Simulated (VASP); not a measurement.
Input of a VASP 6.6.1 run:

File INCAR:

```
SYSTEM = TmI4
PREC = Accurate
ENCUT = 500
EDIFF = 1E-6
ISMEAR = 0
SIGMA = 0.2
LREAL = .False.
LASPH = .True.
NELM = 200
ALGO = Normal
ISIF = 2
LWAVE = .False.
LCHARG = .False.
GGA = PE
NBANDS = 26
GGA_COMPAT = .False.
LMAXMIX = 6
```

KPOINTS

```
Automatic mesh
0
Gamma
  5 5 5
  0 0 0
```

Contents of POSCAR:

```
TmI4
1.0
   -1.8112602616      1.8112602616     14.3588637335
    1.8112602616     -1.8112602616     14.3588637335
    1.8112602616      1.8112602616    -14.3588637335
Tm I
1 4
Direct
    0.0000000000      0.0000000000      0.0000000000
    0.4360803028      0.4360803028      0.0000000000
    0.8213299664      0.8213299664      0.0000000000
    0.1786700336      0.1786700336      0.0000000000
    0.5639196972      0.5639196972      0.0000000000
```

Potentials or basis: VASP PAW PBE potentials, release 64 (Tm_3, I), 4f in core.

Launch:

```console
$ cat potpaw_PBE.64/Tm_3/POTCAR potpaw_PBE.64/I/POTCAR > POTCAR
$ mpirun -np 1 vasp_std > vasp.out
```

(1) Predict the pressure.

(2) Estimate the largest force.

(3) Estimate the band gap on the k mesh.

## Answers

(1) 0.2 GPa.

(2) 0.099 eV/Å.

(3) zero (an odd number of electrons rules out a gap without spin polarisation).

Caveat: spin-orbit coupling is left out, which moves the levels of the heavy elements; the 4f electrons are frozen in the core, so they carry no moment and show no levels; an odd number of electrons without spin polarisation forces a metal; a magnetic or distorted state may lie lower; the run has no spin polarisation.

Time and hardware: the PBE single point behind this (5 atoms in its input) needed 24 min of wall time on one MPI rank of Intel Xeon Platinum 8488C (Sapphire Rapids). The host was shared, so the time is rough.
